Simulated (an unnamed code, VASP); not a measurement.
Ge: VASP beside the unnamed code

```
CELL_PARAMETERS angstrom
6.15677 0.00000 0.00000
0.00000 6.15677 0.00000
0.00000 0.00000 2.87212
ATOMIC_POSITIONS crystal
Ge 0.29053 0.00000 0.00000
Ge 0.70947 0.00000 0.00000
Ge 0.00000 0.70947 0.00000
Ge 0.00000 0.29053 0.00000
```

Alike in both runs: task relaxation of cell and atoms; functional PBE; k mesh 8 × 8 × 16; occupations gaussian, width 0.1 eV; no spin polarisation.

|  | VASP | unnamed code |
| --- | --- | --- |
| version | VASP 6.6.1 | unnamed code |
| potentials or method | VASP PAW PBE potentials, release 64 (Ge_d) | scalar-relativistic, plane waves, PAW |
| plane-wave cutoff (eV) | 600 | 420 |
| valence electrons in the cell | 56 | 56 |

```tsv
	VASP	unnamed code	unnamed code less VASP
gap on the k mesh at the Fermi level, each at its own relaxed structure (eV)	none	none	-
relaxed volume (Å³/atom)	27.03	27.02	-0.010
relaxed length of the cell vector where the two differ most in proportion (Å)	2.836	2.834	-0.0015
```

A gap of «none» marks a metal or a gap that the smearing closes.

How long it took:

- unnamed code: 124 s of wall time on 1 thread of an Arm Neoverse V1, started by `dft run input.yaml --threads 1 --pin off --max-ram 2560MiB --backend cpu --events-out ev --progress --plain --runs-dir out`.

Each time is that of a single run on a host shared with other jobs, which can slow it. The unnamed code's time covers its whole relaxation, of 4 steps. The unnamed code was a development build.
